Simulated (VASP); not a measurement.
# Al3In5N8 (Cm) in VASP: notebook

The runs below take Al3In5N8 through single point, with PBEsol.

All numbers are computed with VASP 6.6.1; they aren't measurements. Logs are shortened: lines on timing, memory, paths and dates and some standing lists are left out, and cuts for length are marked.

### Step 1. The cell of the first run

Symmetry: Cm, No. 8, monoclinic system. Conventional cell: a = 11.769 Å, b = 6.727 Å, c = 5.408 Å, α = 90.00°, β = 90.21°, γ = 90.00°. Within 2.5 Å of Al (site symmetry 1) lie 4 N at 1.89 to 1.98 Å. Within 2.5 Å of Al (site symmetry m) lie 4 N at 1.90 to 1.95 Å. Within 2.8 Å of In (site symmetry m) lie 4 N at 2.13 to 2.18 Å. In (site symmetry m) has 4 N at 2.14 to 2.20 Å within 2.8 Å. Within 2.8 Å of In (site symmetry m) lie 4 N at 2.09 to 2.18 Å. In (site symmetry 1) has 4 N at 2.09 to 2.16 Å within 2.8 Å. Within 2.5 Å of N (site symmetry 1) lie 2 Al at 1.91 Å and 2 In at 2.16 Å. N (site symmetry m) has 4 In at 2.09 to 2.13 Å within 2.8 Å.

### Step 2. Single point, PBEsol

Contents of INCAR:

```
SYSTEM = Al3In5N8
ALGO = Normal
EDIFF = 1E-7
ENCUT = 520
GGA = PS
ISIF = 2
ISMEAR = 0
LASPH = .True.
LCHARG = .True.
LELF = .True.
LREAL = Auto
LVHAR = .True.
LWAVE = .False.
NBANDS = 71
NELM = 80
PREC = Accurate
SIGMA = 0.1
```

Contents of KPOINTS:

```
k-points
0
Gamma
  4 3 3
  0 0 0
```

Contents of POSCAR:

```
Al3In5N8
1.0
    0.0000000000      0.0098868472     -5.4083951746
   -6.7266669739      0.0000000029      0.0000000000
    3.3633334894      5.8846153868     -0.0106272502
Al In N
3 5 8
Direct
    0.0022297748      0.6610990954      0.3322345226
    0.0022297748      0.1711354273      0.3322345226
    0.5049025185      0.3359293281      0.1718586563
    0.0052490041      0.6683743458      0.8367486916
    0.0034630471      0.1736239112      0.8472478223
    0.5029465304      0.8379236112      0.1758472225
    0.5031078111      0.3249160905      0.6540001931
    0.5031078111      0.8290841026      0.6540001931
    0.6498476837      0.6345462117      0.3140819741
    0.6498476837      0.1795357623      0.3140819741
    0.6121057987      0.6675473364      0.8350946728
    0.6038367569      0.1810487293      0.8620974587
    0.1444628358      0.3486415580      0.1972831161
    0.0999798815      0.8485004198      0.1970008396
    0.1063415439      0.3160305360      0.6380940703
    0.1063415439      0.8220635342      0.6380940703
```

Potentials or basis: VASP PAW PBE potentials, release 64 (Al, In_d, N).

On the command line:

```sh
> cat potpaw_PBE.64/Al/POTCAR potpaw_PBE.64/In_d/POTCAR potpaw_PBE.64/N/POTCAR > POTCAR
> mpirun -np 1 vasp_std > vasp.out
```

OUTCAR:

```text
SYSTEM = Al3In5N8
   EDIFF = 1E-7
   ENCUT = 520
   GGA = PS
   ISIF = 2
   ISMEAR = 0
   LASPH = .True.
   LREAL = Auto
   NELM = 80
   PREC = Accurate

 ion  position               nearest neighbor table
   1  0.002  0.661  0.332-  16 1.89   9 1.91  14 1.96  13 1.98   8 3.29   3 3.30   5 3.30   2 3.30
                             8 3.31   3 3.31   6 3.33   6 3.33   4 3.38   4 3.40   5 3.48
   2  0.002  0.171  0.332-  15 1.89  10 1.91  14 1.96  13 1.98   7 3.29   3 3.30   5 3.30   1 3.30
                             7 3.31   3 3.31   6 3.33   6 3.33   4 3.38   4 3.40   5 3.48
   3  0.505  0.336  0.172-  12 1.90  10 1.91   9 1.91  13 1.95   2 3.30   1 3.30   5 3.30   7 3.31
                             8 3.31   2 3.31   1 3.31   5 3.32   6 3.36   6 3.36   8 3.47   7 3.47
   4  0.005  0.668  0.837-  11 2.13  16 2.13  15 2.13  14 2.18   8 3.36   7 3.36   6 3.36   5 3.36
                             5 3.36   6 3.36   8 3.38   7 3.38   1 3.38   2 3.38   2 3.40   1 3.40
   5  0.003  0.174  0.847-  15 2.14  16 2.14  12 2.16  13 2.20   2 3.30   1 3.30   3 3.30   3 3.32
                             4 3.36   4 3.36   7 3.37   8 3.37   7 3.38   8 3.38   2 3.48   1 3.48
   6  0.503  0.838  0.176-  11 2.09   9 2.16  10 2.16  14 2.18   8 3.27   7 3.27   1 3.33   2 3.33
                             1 3.33   2 3.33   4 3.36   3 3.36   3 3.36   4 3.36   7 3.51   8 3.51
   7  0.503  0.325  0.654-  11 2.09  12 2.14  15 2.15  10 2.16   6 3.27   2 3.29   3 3.31   2 3.31
                             8 3.34   4 3.36   5 3.37   5 3.38   4 3.38   8 3.39   3 3.47   6 3.51
   8  0.503  0.829  0.654-  11 2.09  12 2.14  16 2.15   9 2.16   6 3.27   1 3.29   3 3.31   1 3.31
                             7 3.34   4 3.36   5 3.37   5 3.38   4 3.38   7 3.39   3 3.47   6 3.51
   9  0.650  0.635  0.314-   1 1.91   3 1.91   8 2.16   6 2.16
  10  0.650  0.180  0.314-   2 1.91   3 1.91   7 2.16   6 2.16
  11  0.612  0.668  0.835-   6 2.09   8 2.09   7 2.09   4 2.13
  12  0.604  0.181  0.862-   3 1.90   8 2.14   7 2.14   5 2.16
  13  0.144  0.349  0.197-   3 1.95   2 1.98   1 1.98   5 2.20
  14  0.100  0.849  0.197-   1 1.96   2 1.96   6 2.18   4 2.18
  15  0.106  0.316  0.638-   2 1.89   4 2.13   5 2.14   7 2.15
  16  0.106  0.822  0.638-   1 1.89   4 2.13   5 2.14   8 2.15

  LATTYP: Found a base centered monoclinic cell.
 ALAT       =    11.7692499686
 B/A-ratio  =     0.5715459347
 C/A-ratio  =     0.4595368631
 COS(beta)  =    -0.0036339816

  Lattice vectors:

 A1 = (   3.3633334845,  -5.8846153897,   0.0106272502)
 A2 = (  -3.3633334894,  -5.8846153868,   0.0106272502)
 A3 = (   0.0000000000,   0.0098868472,  -5.4083951746)

Analysis of symmetry for initial positions (statically):
=====================================================================
 Subroutine PRICEL returns:
 Original cell was already a primitive cell.

 Routine SETGRP: Setting up the symmetry group for a
 base centered monoclinic supercell.

 Subroutine GETGRP returns: Found  2 space group operations
 (whereof  1 operations were pure point group operations)
 out of a pool of  4 trial point group operations.

The static configuration has the point symmetry C_1 .
 The point group associated with its full space group is C_1h.

Analysis of symmetry for dynamics (positions and initial velocities):
=====================================================================
 Subroutine PRICEL returns:
 Original cell was already a primitive cell.

 Routine SETGRP: Setting up the symmetry group for a
 base centered monoclinic supercell.

 Subroutine GETGRP returns: Found  2 space group operations
 (whereof  1 operations were pure point group operations)
 out of a pool of  4 trial point group operations.

The dynamic configuration has the point symmetry C_1 .
 The point group associated with its full space group is C_1h.

 Subroutine INISYM returns: Found  2 space group operations
 (whereof  1 operations are pure point group operations),
 and found     1 'primitive' translations

----------------------------------------------------------------------------------------

                                     Primitive cell

  volume of cell :     214.0844

  direct lattice vectors                    reciprocal lattice vectors
     0.000000000  0.009886847 -5.408395175    -0.000000000 -0.000333915 -0.184898342
    -6.726666974  0.000000003  0.000000000    -0.148662035  0.084967601  0.000155326
     3.363333489  5.884615387 -0.010627250     0.000000000  0.169935201  0.000310651

  length of vectors
[... 50 lines left out ...]
    -0.000000000 -0.000083479 -0.046224586     0.250000000  0.000000000  0.000000000
    -0.049554012  0.028322534  0.000051775     0.000000000  0.333333333  0.000000000
     0.000000000  0.056645067  0.000103550     0.000000000  0.000000000  0.333333333

  Length of vectors
     0.046224661  0.057076866  0.056645162

  Shift w.r.t. Gamma in fractional coordinates (k-lattice)
     0.000000000  0.000000000  0.000000000

 Subroutine IBZKPT returns following result:
 ===========================================

 Found     14 irreducible k-points:

 Following reciprocal coordinates:
            Coordinates               Weight
  0.000000  0.000000  0.000000      1.000000
  0.250000  0.000000  0.000000      2.000000
  0.500000  0.000000  0.000000      1.000000
  0.000000  0.333333  0.000000      4.000000
  0.250000  0.333333 -0.000000      4.000000
  0.500000  0.333333  0.000000      4.000000
 -0.250000  0.333333  0.000000      4.000000
 -0.000000  0.000000  0.333333      2.000000
  0.250000  0.000000  0.333333      2.000000
  0.500000  0.000000  0.333333      2.000000
 -0.250000  0.000000  0.333333      2.000000
 -0.000000  0.333333  0.333333      2.000000
  0.250000  0.333333  0.333333      4.000000
  0.500000  0.333333  0.333333      2.000000
   k-points           NKPTS =     14   k-points in BZ     NKDIM =     14   number of bands    NBANDS=     71
   number of dos      NEDOS =    301   number of ions     NIONS =     16
   total plane-waves  NPLWV = 100000
   dimension x,y,z NGX =    40 NGY =   50 NGZ =   50
   dimension x,y,z NGXF=    80 NGYF=  100 NGZF=  100
   ions per type =               3   5   8
   NGX,Y,Z   is equivalent  to a cutoff of  12.30, 12.36, 12.26 a.u.
   NGXF,Y,Z  is equivalent  to a cutoff of  24.59, 24.71, 24.53 a.u.
 SYSTEM =  Al3In5N8
   PREC   = accura    normal or accurate (medium, high low for compatibility)
   ISTART =      0    job   : 0-new  1-cont  2-samecut
   ICHARG =      2    charge: 1-file 2-atom 10-const
   ISPIN  =      1    spin polarized calculation?
   LNONCOLLINEAR =      F non collinear calculations
   LSORBIT =      F    spin-orbit coupling
   LASPH  =      T    aspherical Exc in radial PAW
   ENCUT  =  520.0 eV  38.22 Ry    6.18 a.u.  10.06 12.51 12.60*2*pi/ulx,y,z
   NELM   =     80;   NELMIN=  2; NELMDL= -5     # of ELM steps
   EDIFF  = 0.1E-06   stopping-criterion for ELM
   LREAL  =      T    real-space projection
   EDIFFG = 0.1E-05   stopping-criterion for IOM
   NSW    =      0    number of steps for IOM
   IBRION =     -1    ionic relax: 0-MD 1-quasi-New 2-CG
   NFREE  =      0    steps in history (QN), initial steepest desc. (CG)
   ISIF   =      2    stress and relaxation
   ISYM   =      2    0-nonsym 1-usesym 2-fastsym
   POTIM  = 0.5000    time-step for ionic-motion
   TEBEG  =    0.0;   TEEND  =   0.0 temperature during run
   PSTRESS=    0.0 pullay stress
   NELECT =     114.0000    total number of electrons
   NUPDOWN=      -1.0000    fix difference up-down
   EMIN   =  10.00;   EMAX   =-10.00  energy-range for DOS
   EFERMI =   0.00;   METHOD = LEGACY
   ISMEAR =     0;   SIGMA  =   0.10  broadening in eV -4-tet -1-fermi 0-gaus
   EFERMI_NEDOS =   21; number of points for ismear=-14 and -15
   IALGO  =     38    algorithm
   IMIX   =      4    mixing-type and parameters
     AMIX     =   0.40;   BMIX     =  1.00
     AMIX_MAG =   1.60;   BMIX_MAG =  1.00
  volume/ion in A,a.u.               =      13.38        90.29
  Fermi-wavevector in a.u.,A,eV,Ry     =   1.326930  2.507535 23.956377  1.760744
  Thomas-Fermi vector in A             =   2.456280
   LORBIT       =      0    0 simple, 1 ext, 2 COOP (PROOUT), +10 PAW based schemes
   GGA     = PS    functional components
   LHFCALC =     F    Hartree Fock is set to
   AEXX    =    0.0000 exact exchange contribution
   IVDW    =     0    specifies the selected vdW correction
   LEPSILON=     F    determine dielectric tensor
   LRPA    =     F    only Hartree local field effects (RPA)
 non-spin polarized calculation
 Gauss-broadening in eV      SIGMA  =   0.10
  energy-cutoff  :      520.00
  volume of cell :      214.08
 maximum number of plane-waves:      5816
   NGX = 21   NGY = 25   NGZ = 25

 number of electron     113.9999999 magnetization

 Free energy of the ion-electron system (eV)
  ---------------------------------------------------
  ext. energy  EPLUGINS =         0.00000000
  ---------------------------------------------------
  free energy    TOTEN  =      -103.93791215 eV

  energy without entropy =     -103.93791215  energy(sigma->0) =     -103.93791215

 E-fermi :   6.9992     XC(G=0): -11.1044

 val. band max:        6.6130927779   @ k =   0.0000   0.0000   0.0000
 cond. band min:       7.3860998637   @ k =   0.0000   0.0000   0.0000
 fundamental gap:      0.7730070859
 Fermi energy:         6.9991877144

 k-point     1 :       0.0000    0.0000    0.0000
  band No.  band energies     occupation
      1      -8.4432      2.00000
      2      -8.3538      2.00000
      3      -8.1452      2.00000
      4      -8.1443      2.00000
      5      -7.7949      2.00000
      6      -7.7018      2.00000
[... 997 lines left out ...]
     68      13.0676      0.00000
     69      13.2188      0.00000
 [bands above 69 left out]

------------------------ aborting loop because EDIFF is reached ----------------------------------------

  FORCE on cell =-STRESS in cart. coord.  units (eV):
  Direction    XX          YY          ZZ          XY          YZ          ZX
  --------------------------------------------------------------------------------------
  -------------------------------------------------------------------------------------
  Total        0.1005975      0.2657215      0.1826526      0.0000000     -0.0336967     -0.0000000
  in kB        0.7528574      1.9886224      1.3669464      0.0000000     -0.2521816     -0.0000000
  external PRESSURE =       1.3694754 kB  Pullay stress =       0.0000000 kB

 VOLUME and BASIS-vectors are now :
 -----------------------------------------------------------------------------
  energy-cutoff  :      520.00
  volume of cell :      214.08
      direct lattice vectors                 reciprocal lattice vectors
     0.000000000  0.009886847 -5.408395175    -0.000000000 -0.000333915 -0.184898342
    -6.726666974  0.000000003  0.000000000    -0.148662035  0.084967601  0.000155326
     3.363333489  5.884615387 -0.010627250     0.000000000  0.169935201  0.000310651

 POSITION                                       TOTAL-FORCE (eV/Angst)
 -----------------------------------------------------------------------------------
     -3.32958      1.95509     -0.01559         0.016039     -0.004236      0.001770
     -0.03376      1.95509     -0.01559        -0.016039     -0.004236      0.001770
     -1.68167      1.01631     -2.73254         0.000000      0.013343      0.010969
     -1.68167      4.92400     -0.03728        -0.000000     -0.015489      0.006353
      1.68167      4.98576     -0.02773         0.000000      0.004279     -0.022596
     -5.04500      1.03977     -2.72200        -0.000000     -0.008664     -0.019728
[... 8 lines left out ...]
      0.02029      3.75599     -0.58192        -0.000411     -0.017971      0.013507
     -3.38362      3.75599     -0.58192         0.000411     -0.017971      0.013507
 -----------------------------------------------------------------------------------
    total drift:                                0.000004     -0.032552      0.023303

  FREE ENERGIE OF THE ION-ELECTRON SYSTEM (eV)
  ---------------------------------------------------
  free  energy   TOTEN  =      -103.9379121494 eV

  energy  without entropy=     -103.9379121483  energy(sigma->0) =     -103.93791215
```

It took 3.3 min on 1 thread of Intel Xeon 6975P-C (Granite Rapids), shared host; peak memory 0.38 GiB.

What came out:

```
Free energy            : -103.9379 eV
Pressure               : 0.1 GPa
Largest force          : 0.030 eV/Å
Band gap on the k mesh : 0.77 eV
```

Forces in eV/Å, atoms in the order of the input:
```
Al   0.016 -0.004  0.002
Al  -0.016 -0.004  0.002
Al   0.000  0.013  0.011
In   0.000 -0.015  0.006
In   0.000  0.004 -0.023
In   0.000 -0.009 -0.020
In  -0.002  0.000 -0.004
In   0.002  0.000 -0.004
N    0.007 -0.001 -0.016
N   -0.007 -0.001 -0.016
N    0.000  0.004  0.009
N    0.000  0.020  0.022
N    0.000  0.010 -0.018
N    0.000  0.019  0.023
N    0.000 -0.018  0.014
N    0.000 -0.018  0.014
```

Stress tensor (GPa, compression positive):
```
 0.08  0.00  0.00
 0.00  0.20 -0.03
 0.00 -0.03  0.14
```

Levels at points of the mesh, in eV from the valence-band top:
```tsv
k point	band 53	band 54	band 55	band 56	band 57	band 58	band 59	band 60	band 61	band 62
(0.00, 0.00, 0.00)	-0.86	-0.70	-0.39	-0.23	0.00	0.77	3.17	3.92	4.23	4.51
(0.50, 0.00, 0.00)	-1.25	-0.89	-0.53	-0.47	-0.36	2.87	3.04	3.40	3.57	3.91
```

Caveat: semilocal functionals underestimate gaps, and a narrow one can read as zero; the PAW data sets were made with another functional, which shifts forces and pressure a little; spin-orbit coupling is left out, which moves the levels of the heavy elements.

(Part 1 of 2 ends here.)
